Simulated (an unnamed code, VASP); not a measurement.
# Cr in VASP and in the unnamed code

```
CELL_PARAMETERS angstrom
-1.47800 1.44195 1.44195
1.47800 -1.44195 1.44195
1.47800 1.44195 -1.44195
ATOMIC_POSITIONS crystal
Cr 0.00000 0.00000 0.00000
```

Change from the starting cell: strain +0.0250 x Voigt [1, 0, 0, 0, 0, 0], atoms carried along.

Alike in both runs: task single point; functional PBE; k mesh 24 × 24 × 24; occupations gaussian, width 0.15 eV; no spin polarisation.

```csv
,VASP,unnamed code
version,VASP 6.6.1,unnamed code
potentials or method,"VASP PAW PBE potentials, release 64 (Cr_pv)","scalar-relativistic, plane waves, PAW"
plane-wave cutoff (eV),520,420
valence electrons in the cell,12,14
```

|  | VASP | unnamed code | unnamed code less VASP |
| --- | --- | --- | --- |
| gap on the k mesh at the Fermi level (eV) | none | none | - |
| pressure (GPa) | -14.4 | -14.0 | +0.40 |
| traceless stress, the component that is largest in VASP (GPa) | -4.89 | -4.93 | -0.037 |

A gap of «none» marks a metal or a gap that the smearing closes. The functional is the same, so the differences come from potentials, cutoffs and numerics. VASP's potentials hold 12 valence electrons a cell and the unnamed code's 14, so a difference there can come from the potentials and not from the codes.

Run times:

|  | VASP | unnamed code |
| --- | --- | --- |
| wall time | not given | 8.6 s |
| run on | 1 core | 1 thread |
| processor | AMD EPYC 9R45 (Zen 5) | not recorded |
| launch command | `mpirun -np 1 vasp_std > vasp.out` | `dft run input.yaml --threads 1 --pin off --max-ram 1228MiB --backend cpu --events-out ev --progress --plain --runs-dir out` |

Each time is that of a single run on a shared host, so it is rough. A time includes anything else that the run computed. The unnamed code was a development build. These times show the scale of the cost.
